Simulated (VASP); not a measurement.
LiRe3, 4 atoms in the cell. It takes space group Fm-3m (No. 225, cubic). The conventional cell has a = 6.110 Å, b = 6.110 Å, c = 6.110 Å, α = 90.00°, β = 90.00°, γ = 90.00°. Li (site symmetry m-3m) has 14 Re at 2.65 to 3.06 Å within 3.5 Å. Re (site symmetry m-3m) has 8 Re at 2.65 Å and 6 Li at 3.06 Å within 3.5 Å. Within 3.5 Å of Re (site symmetry -43m) lie 4 Li at 2.65 Å and 10 Re at 2.65 to 3.06 Å. 

* Program: VASP 6.6.1
* Task: relaxation of cell and atoms
* Functional: PBE
* Dispersion: D3(BJ)
* Potentials or basis: VASP PAW PBE potentials, release 64 (Li_sv, Re)
* Cutoff: 750 eV
* k mesh: 6 × 6 × 6
* Occupations: gaussian, width 0.1 eV
* Spin: no spin polarisation
* Dipole correction: no
* Further INCAR settings: ALGO = Normal; EDIFF = 1e-07; IBRION = 2; EDIFFG = -0.01; NSW = 80; ISIF = 3

Potentials or basis: VASP PAW PBE potentials, release 64 (Li_sv, Re).

Command:

```console
$ cat potpaw_PBE.64/Li_sv/POTCAR potpaw_PBE.64/Re/POTCAR > POTCAR
$ mpirun -np 1 vasp_std > vasp.out
```

Hardware: 1 thread of Intel Xeon 8259CL (shared host).

Task: Estimate the wall time of this run.

Result: Run time: 5.6 min on 1 thread of Intel Xeon 8259CL (shared host), peak memory 0.26 GiB. Counts: scf iterations 69, k points 16, ion steps 7.
